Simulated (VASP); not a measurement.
The system is CuI.

```
I Cu
1.0
     0.00000    3.03150    3.03150
     3.03150    0.00000    3.03150
     3.03150    3.03150    0.00000
I Cu
1 1
Direct
  0.00000 0.00000 0.00000
  0.75000 0.75000 0.75000
```

Base run:

| Property | Result |
| --- | --- |
| Program | VASP 6.6.1 |
| Functional | PBEsol |
| Potentials or basis | VASP PAW PBE potentials, release 64 (I, Cu) |
| Cutoff | 520 eV |
| k mesh | 8 × 8 × 8 |
| Occupations | gaussian, width 0.02 eV |
| Spin | no spin polarisation |

Its results: band gap on the k mesh 1.03 eV; pressure -2.2 GPa.

Problem. The run is repeated on the same cell with these changes: functional from PBEsol to PBE; cutoff from 520 eV to 600 eV; occupations from gaussian, width 0.02 eV to tetrahedron. What comes out?

Solution. Band gap on the k mesh 1.14 eV; pressure 0.3 GPa.

Caveats: spin-orbit coupling is left out, which moves the levels of the heavy elements; the PAW data sets were made with another functional, which shifts forces and pressure a little (at least some runs).

Wall time of the runs with 2 atoms in the input: PBEsol single point, 15 s on one MPI rank of Intel Xeon Platinum 8488C (Sapphire Rapids); PBE single point, 56 s on one MPI rank of Intel Xeon 8259CL. Launch command: `mpirun -np 1 vasp_std > vasp.out`. This isn't a like-for-like benchmark. The hosts were shared with other jobs.
